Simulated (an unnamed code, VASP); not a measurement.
**Two plane-wave programs on Cu**

Contents of INCAR:

```
SYSTEM = Cu
PREC = Accurate
ENCUT = 520
EDIFF = 1E-7
ISMEAR = -1
SIGMA = 0.1
LREAL = .FALSE.
LASPH = .TRUE.
NELM = 80
ALGO = Normal
ISIF = 2
LWAVE = .FALSE.
LCHARG = .FALSE.
GGA = CA
NBANDS = 24
```

File KPOINTS:

```
regular mesh
0
G
  10 10 15
  0 0 0
```

The input POSCAR:

```
Cu
1.0
    4.1023273447      0.0000000000      0.0000000000
   -2.0511636723      3.5527196951      0.0000000000
    0.0000000000      0.0000000000      2.4627755641
Cu
3
Direct
    1.0000000000      1.0000000000      0.0000000000
    0.3333333333      0.6666666667      0.5000000000
    0.6666666667      0.3333333333      0.5000000000
```

Input for the unnamed code:

```yaml
crystal:
  lattice:
    - [4.1023273447, 0.0, 0.0]
    - [-2.0511636723, 3.5527196951, 0.0]
    - [0.0, 0.0, 2.4627755641]
  atoms:
    - { symbol: Cu, position: [1.0, 1.0, 0.0] }
    - { symbol: Cu, position: [0.3333333333, 0.6666666667, 0.5] }
    - { symbol: Cu, position: [0.6666666667, 0.3333333333, 0.5] }
hamiltonian:
  xc: lda
  pseudopotentials:
    kind: paw
    paw:
      Cu: "pseudopotentials/Cu.paw"
basis:
  ecutwfc: 420
  fft_grid_basis: typed
kpoints:
  mp_grid: { grid: [10, 10, 15], shift: [0, 0, 0] }
magnetization:
  spin_polarized: false
scf:
  occupations: { method: fermi_dirac, width: 0.1 }
  lower_state_search: "off"
output:
  stress: true
```

Alike in both runs: task single point; functional LDA; k mesh 10 × 10 × 15; occupations fermi-dirac, width 0.1 eV; no spin polarisation.

|  | VASP | unnamed code |
| --- | --- | --- |
| version | VASP 6.6.1 | unnamed code |
| potentials or method | VASP PAW LDA potentials, release 64 (Cu), cutoff 520 eV | plane waves (420 eV) with PAW, scalar-relativistic |
| valence electrons in the cell | 33 | 57 |

The unnamed code gave:

```
pressure (GPa)                                                : -11.5
traceless stress, the component that is largest in VASP (GPa) : 0.16
```

Task: What did VASP give for the same quantities?

Result: Pressure (GPa): -10.6; traceless stress, the component that is largest in VASP (GPa): 0.11.

LDA's correlation is that of Perdew and Zunger in VASP and of Perdew and Wang (1992) in the unnamed code. VASP's potentials hold 33 valence electrons a cell and the unnamed code's 57, so a difference there can come from the potentials and not from the codes.

How long it took:

- unnamed code: 2.5 s of wall time on 2 threads of an Arm Neoverse V2.

Each time is that of a single run on a shared host, so it is rough. A time includes anything else that the run computed. The unnamed code was a development build.
